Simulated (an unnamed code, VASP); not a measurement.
# ZrZn4N: VASP beside the unnamed code

The input INCAR:

```
SYSTEM = ZrZn4N
PREC     = Accurate       ! precision mode
ENCUT    = 600            ! plane-wave cutoff, eV
EDIFF    = 1E-6           ! SCF threshold, eV
ISMEAR   = 0              ! smearing method
SIGMA    = 0.1            ! smearing width, eV
LREAL    = .FALSE.        ! projectors in reciprocal space
LASPH    = .TRUE.         ! aspherical terms in the spheres
NELM     = 100            ! most SCF steps
ALGO     = Normal         ! electronic algorithm
ISIF     = 3              ! what is computed and relaxed
LWAVE    = .FALSE.        ! write WAVECAR
LCHARG   = .FALSE.        ! write CHGCAR
GGA      = PE             ! functional
IBRION   = 2              ! ionic algorithm
NSW      = 90             ! ionic steps
EDIFFG   = -0.04          ! ionic threshold
```

File KPOINTS:

```
Automatic mesh
0
G
  4 4 4
  0 0 0
```

POSCAR

```
ZrZn4N
1.0
    0.0000000000      3.6888760600      3.6888760600
    3.6888760600      0.0000000000      3.6888760600
    3.6888760600      3.6888760600      0.0000000000
Zr Zn N
1 4 1
Direct
    0.5000000000      0.5000000000      0.5000000000
    0.1555672300      0.1555672300      0.1555672300
    0.1555672300      0.1555672300      0.5332983200
    0.1555672300      0.5332983200      0.1555672300
    0.5332983200      0.1555672300      0.1555672300
    0.0000000000      0.0000000000      0.0000000000
```

Input for the unnamed code:

```yaml
crystal:
  lattice:
    - [0.0, 3.68887606, 3.68887606]
    - [3.68887606, 0.0, 3.68887606]
    - [3.68887606, 3.68887606, 0.0]
  atoms:
    - { symbol: Zr, position: [0.5, 0.5, 0.5] }
    - { symbol: Zn, position: [0.15556723, 0.15556723, 0.15556723] }
    - { symbol: Zn, position: [0.15556723, 0.15556723, 0.53329832] }
    - { symbol: Zn, position: [0.15556723, 0.53329832, 0.15556723] }
    - { symbol: Zn, position: [0.53329832, 0.15556723, 0.15556723] }
    - { symbol: "N", position: [0.0, 0.0, 0.0] }
basis:
  ecutwfc: 420
kpoints:
  mp_grid: { grid: [4, 4, 4] }
hamiltonian:
  xc: pbe
scf:
  occupations: { method: gaussian, width: 0.1 }
  lower_state_search: "off"
output:
  forces: true
  stress: true
  eigenvalues: true
relax:
  adjacent_minimum: "off"
  f_tol: 0.04
  max_steps: 70
  cell: { stress_tol: 0.4 }
```

Alike in both runs: task relaxation of cell and atoms; functional PBE; k mesh 4 × 4 × 4; occupations gaussian, width 0.1 eV; no spin polarisation.

|  | VASP | unnamed code |
| --- | --- | --- |
| version | VASP 6.6.1 | unnamed code |
| potentials or method | VASP PAW PBE potentials, release 64 (Zr_sv, Zn, N), cutoff 600 eV | scalar-relativistic, plane waves, PAW |
| valence electrons in the cell | 65 | 65 |

The unnamed code gave:

```
gap on the k mesh at the Fermi level, each at its own relaxed structure (eV) : none
relaxed volume (Å³/atom)                                                     : 20.45
relaxed cell length with the largest relative difference (Å)                 : 5.578
```

Task: What did VASP give for the same quantities?

Result: gap on the k mesh at the Fermi level, each at its own relaxed structure (eV): none; relaxed volume (Å³/atom): 20.52; relaxed cell length with the largest relative difference (Å): 5.584.

A gap of «none» marks a metal or a gap that the smearing closes.

The k mesh is coarse, so the values compare programs but aren't converged. Noted on VASP's run: the volume moved by over 15 %.

Run times:

|  | VASP | unnamed code |
| --- | --- | --- |
| wall time | not given | 67 s |
| run on | 1 core | 1 thread |
| processor | Intel Xeon 6975P-C (Granite Rapids) | Intel Xeon at 2.5 GHz (Skylake/Cascade Lake) |
| launch command | `mpirun -np 1 vasp_std > vasp.out` | `dft run input.yaml --threads 1 --pin off --max-ram 2560MiB --backend cpu --events-out ev --progress --plain --runs-dir out` |

Each time is that of a single run on a shared host, so it is rough. The unnamed code's time covers its whole relaxation, of 8 steps. The unnamed code was a development build. These times show the scale of the cost.
